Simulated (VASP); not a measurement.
A run of VASP 6.6.1 is set up as follows.

Contents of INCAR:

```
SYSTEM = Ga3SbSe4
PREC     = Accurate       ! precision mode
ENCUT    = 500            ! plane-wave cutoff, eV
EDIFF    = 1E-6           ! SCF threshold, eV
ISMEAR   = 0              ! smearing method
SIGMA    = 0.15           ! smearing width, eV
LREAL    = .False.        ! projectors in reciprocal space
LASPH    = .True.         ! aspherical terms in the spheres
NELM     = 120            ! most SCF steps
ALGO     = Normal         ! electronic algorithm
ISIF     = 2              ! what is computed and relaxed
LWAVE    = .False.        ! write WAVECAR
LCHARG   = .True.         ! write CHGCAR
GGA      = PE             ! functional
LELF     = .True.         ! ELF
LVHAR    = .True.       
NBANDS   = 44             ! bands
GGA_COMPAT= .False.
```

The input KPOINTS:

```
Automatic mesh
0
Gamma
  2 2 3
  0 0 0
```

File POSCAR:

```
Ga3SbSe4
1.0
    8.3104137314      0.0000000000      0.0000000000
   -4.1552068657      7.1970294073      0.0000000000
    0.0000000000      0.0000000000      5.4309781913
Ga Sb Se
3 1 4
Direct
    0.8023712198      0.1976287802      0.0000000000
    0.8023712198      0.6047424395      0.0000000000
    0.3952575605      0.1976287802      0.0000000000
    0.3333333333      0.6666666667      0.0000000000
    0.1427887836      0.8572112164      0.0000000000
    0.1427887836      0.2855775672      0.0000000000
    0.7144224328      0.8572112164      0.0000000000
    0.3333333333      0.6666666667      0.5000000000
```

Potentials or basis: VASP PAW PBE potentials, release 64 (Ga_d, Sb, Se).

Launch:

```sh
$ cat potpaw_PBE.64/Ga_d/POTCAR potpaw_PBE.64/Sb/POTCAR potpaw_PBE.64/Se/POTCAR > POTCAR
$ mpirun -np 1 vasp_std > vasp.out
```

(1) Predict the largest force.

(2) Predict the band gap on the k mesh.

(3) Estimate the pressure.

## Answers

(1) 0.025 eV/Å.

(2) zero (bands 34 and 35 overlap by 0.12 eV).

(3) 0.2 GPa.

Caveat: the k points lie up to 0.44 Å⁻¹ apart; spin-orbit coupling is left out, which moves the levels of the heavy elements.

Timing: the PBE single point behind this (8 atoms in its input) took 1.7 min of wall time on one MPI rank of Intel Xeon 8481C. The host was shared, so the time is rough.
